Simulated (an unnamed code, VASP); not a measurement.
# One calculation of Ti2C, two programs

File INCAR:

```
SYSTEM = Ti2C
  PREC = Accurate
  ENCUT = 600
  EDIFF = 1E-7
  ISMEAR = 0
  SIGMA = 0.1
  LREAL = .FALSE.
  LASPH = .TRUE.
  NELM = 80
  ALGO = Normal
  ISIF = 3
  LWAVE = .FALSE.
  LCHARG = .FALSE.
  GGA = PS
  IBRION = 2
  NSW = 100
  EDIFFG = -0.005
```

KPOINTS

```
regular mesh
0
G
  8 8 8
  0 0 0
```

Contents of POSCAR:

```
Ti2C
1.0
    0.0000000000      4.3124976225      4.3124976225
    4.3124976225      0.0000000000      4.3124976225
    4.3124976225      4.3124976225      0.0000000000
Ti C
8 4
Direct
    0.8568108600      0.3810630500      0.3810630500
    0.3810630500      0.3810630500      0.3810630500
    0.3810630500      0.3810630500      0.8568108600
    0.8689369500      0.3931891400      0.8689369500
    0.8689369500      0.8689369500      0.8689369500
    0.3931891400      0.8689369500      0.8689369500
    0.8689369500      0.8689369500      0.3931891400
    0.3810630500      0.8568108600      0.3810630500
    0.6250000000      0.6250000000      0.6250000000
    0.1250000000      0.6250000000      0.6250000000
    0.6250000000      0.6250000000      0.1250000000
    0.6250000000      0.1250000000      0.6250000000
```

Input for the unnamed code:

```yaml
crystal:
  lattice:
    - [0.0, 4.3124976225, 4.3124976225]
    - [4.3124976225, 0.0, 4.3124976225]
    - [4.3124976225, 4.3124976225, 0.0]
  atoms:
    - { symbol: Ti, position: [0.85681086, 0.38106305, 0.38106305] }
    - { symbol: Ti, position: [0.38106305, 0.38106305, 0.38106305] }
    - { symbol: Ti, position: [0.38106305, 0.38106305, 0.85681086] }
    - { symbol: Ti, position: [0.86893695, 0.39318914, 0.86893695] }
    - { symbol: Ti, position: [0.86893695, 0.86893695, 0.86893695] }
    - { symbol: Ti, position: [0.39318914, 0.86893695, 0.86893695] }
    - { symbol: Ti, position: [0.86893695, 0.86893695, 0.39318914] }
    - { symbol: Ti, position: [0.38106305, 0.85681086, 0.38106305] }
    - { symbol: C, position: [0.625, 0.625, 0.625] }
    - { symbol: C, position: [0.125, 0.625, 0.625] }
    - { symbol: C, position: [0.625, 0.625, 0.125] }
    - { symbol: C, position: [0.625, 0.125, 0.625] }
basis:
  ecutwfc: 420
kpoints:
  mp_grid: { grid: [8, 8, 8] }
hamiltonian:
  xc: pbesol
scf:
  occupations: { method: gaussian, width: 0.1 }
output:
  forces: true
  stress: true
  eigenvalues: true
  write_density: true
  write_potential: true
  elf: true
  volumetric_format: npy
relax:
  adjacent_minimum: "off"
  f_tol: 0.005
  max_steps: 80
  cell: { stress_tol: 0.05 }
```

Alike in both runs: task relaxation of cell and atoms; functional PBEsol; k mesh 8 × 8 × 8; occupations gaussian, width 0.1 eV; no spin polarisation.

```csv
,VASP,unnamed code
version,VASP 6.6.1,unnamed code
potentials or method,"VASP PAW PBE potentials, release 64 (Ti_sv, C)","scalar-relativistic, plane waves, PAW"
plane-wave cutoff (eV),600,420
valence electrons in the cell,112,112
```

The unnamed code gave:

| Property | Result |
| --- | --- |
| gap on the k mesh at the Fermi level, each at its own relaxed structure (eV) | none |
| relaxed volume (Å³/atom) | 13.02 |
| relaxed length of the cell vector where the two differ most in proportion (Å) | 6.045 |

Problem. Estimate VASP's values.

Solution. gap on the k mesh at the Fermi level, each at its own relaxed structure (eV): none; relaxed volume (Å³/atom): 13.01; relaxed length of the cell vector where the two differ most in proportion (Å): 6.044.

VASP's potentials were made for PBE, not for PBEsol. A gap of «none» marks a metal or a gap that the smearing closes.

Cost of the runs:

- unnamed code: 38 s of wall time on 2 threads of an Intel Xeon 6975P-C (Granite Rapids), started by `dft run input.yaml --threads 2 --pin off --max-ram 5120MiB --backend cpu --events-out ev --progress --plain --runs-dir out`.

Each time is that of a single run on a host shared with other jobs, which can slow it. The unnamed code's time covers its whole relaxation, of 6 steps. The unnamed code was a development build.
